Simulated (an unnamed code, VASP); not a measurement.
## SiC in VASP and in the unnamed code

File POSCAR:

```
SiC
1.0
    3.0127288400      0.0000000000      0.0000000000
   -1.5063644200      2.6090997100      0.0000000000
    0.0000000000      0.0000000000      4.9455587000
Si C
2 2
Direct
    0.3333333300      0.6666666700      0.0046022700
    0.6666666700      0.3333333300      0.5046022700
    0.3333333300      0.6666666700      0.3803977300
    0.6666666700      0.3333333300      0.8803977300
```

File INCAR.step1:

```
ALGO = Normal
EDIFF = 1E-4
ENCUT = 520
GGA = PE
ISMEAR = -1
LASPH = T
LCHARG = F
LREAL = F
LWAVE = T
NELM = 100
PREC = Accurate
SIGMA = 0.02
```

The input INCAR.step2:

```
ALGO = Normal
EDIFF = 1E-6
EDIFFG = -0.01
ENCUT = 520
IBRION = 2
ISIF = 2
ISMEAR = -1
ISTART = 1
LASPH = T
LCHARG = F
LMIXTAU = T
LREAL = F
LWAVE = F
METAGGA = R2SCAN
NELM = 100
NSW = 50
PREC = Accurate
SIGMA = 0.02
```

The input KPOINTS:

```
k-points
0
Gamma
  12 12 6
```

Input for the unnamed code:

```yaml
crystal:
  lattice:
    - [3.01272884, 0.0, 0.0]
    - [-1.50636442, 2.60909971, 0.0]
    - [0.0, 0.0, 4.9455587]
  atoms:
    - { symbol: Si, position: [0.33333333, 0.66666667, 0.00460227] }
    - { symbol: Si, position: [0.66666667, 0.33333333, 0.50460227] }
    - { symbol: C, position: [0.33333333, 0.66666667, 0.38039773] }
    - { symbol: C, position: [0.66666667, 0.33333333, 0.88039773] }
  symmetry: { tolerance: 0.0003 }
hamiltonian:
  xc: r2scan
  pseudopotentials: { kind: paw, paw: { folder: soft_1 } }
basis:
  ecutwfc: 500
magnetization:
  spin_polarized: false
scf:
  occupations: { method: fermi_dirac, width: 0.02 }
kpoints:
  mp_grid: { grid: [12, 12, 6], shift: [0, 0, 0] }
  band_path:
    path:
      - [0.0, 0.0, 0.0]
      - [0.5, 0.0, 0.0]
      - [0.33333333, 0.33333333, 0.0]
      - [0.0, 0.0, 0.0]
      - [0.0, 0.0, 0.5]
      - [0.5, 0.0, 0.5]
      - [0.33333333, 0.33333333, 0.5]
      - [0.0, 0.0, 0.5]
      - [0.5, 0.0, 0.5]
      - [0.5, 0.0, 0.0]
      - [0.33333333, 0.33333333, 0.5]
    npoints: 7
output:
  forces: true
  stress: true
  eigenvalues: true
  write_potential: true
  elf: true
  volumetric_format: npy
  dos: { e_range: [-12, 8], de: 0.05 }
relax:
  max_steps: 30
```

Alike in both runs: task relaxation of the atoms; functional r2SCAN; k mesh 12 × 12 × 6; occupations fermi-dirac, width 0.02 eV; no spin polarisation.

|  | VASP | unnamed code |
| --- | --- | --- |
| version | VASP 6.6.1 | unnamed code |
| potentials or method | VASP PAW PBE potentials, release 64 (Si, C) | PAW plane waves |
| plane-wave cutoff (eV) | 520 | 500 |
| valence electrons in the cell | 16 | 16 |

The unnamed code gave:

| Item | Value |
| --- | --- |
| gap on the k mesh at the Fermi level, each at its own relaxed structure (eV) | 2.56 |

Estimate VASP's values.

gap on the k mesh at the Fermi level, each at its own relaxed structure (eV): 2.57.

VASP's potentials were made for PBE, not for r2SCAN. The unnamed code's warnings: stress scf threshold loose.

Noted on VASP's run: the relaxation stopped at its first step, so nothing moved.

Time and hardware:

|  | VASP | unnamed code |
| --- | --- | --- |
| wall time | not given | 16 s |
| run on | 1 core | 2 threads |
| processor | Intel Xeon Platinum 8488C (Sapphire Rapids) | Arm Neoverse V1 |
| launch command | `mpirun -np 1 vasp_std > vasp.out` | `dft run input.yaml --threads 2 --pin off --max-ram 5632MiB --backend cpu --events-out ev --progress --plain --runs-dir out` |

Each run was timed once on a shared host, so it is rough. The unnamed code's time covers its whole relaxation, of 2 steps. The unnamed code was a development build.
